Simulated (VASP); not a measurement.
YN, 2 atoms in the cell. It takes space group Fm-3m (No. 225, cubic). Conventional cell: a = 4.877 Å, b = 4.877 Å, c = 4.877 Å, α = 90.00°, β = 90.00°, γ = 90.00°. Y (site symmetry m-3m) has 6 N at 2.44 Å within 3.2 Å. Within 3.2 Å of N (site symmetry m-3m) lie 6 Y at 2.44 Å. 

- Program: VASP 6.6.1
- Task: single point
- Functional: PBEsol
- Potentials or basis: VASP PAW PBE potentials, release 64 (Y_sv, N)
- Cutoff: 600 eV
- k mesh: 7 × 7 × 7
- Occupations: fermi-dirac, width 0.05 eV
- Spin: no spin polarisation
- Dipole correction: no
- Further INCAR settings: ALGO = Normal; EDIFF = 1e-06; NBANDS = 15

Potentials or basis: VASP PAW PBE potentials, release 64 (Y_sv, N).

Launch:

```console
$ cat potpaw_PBE.64/Y_sv/POTCAR potpaw_PBE.64/N/POTCAR > POTCAR
$ mpirun -np 1 vasp_std > vasp.out
```

Hardware: 1 thread of Intel Xeon 6975P-C (shared host).

Task: Estimate the wall time of this run.

Result: Wall time 15 s on 1 thread of Intel Xeon 6975P-C (shared host), peak memory 0.18 GiB. Counts: scf iterations 13, k points 20.
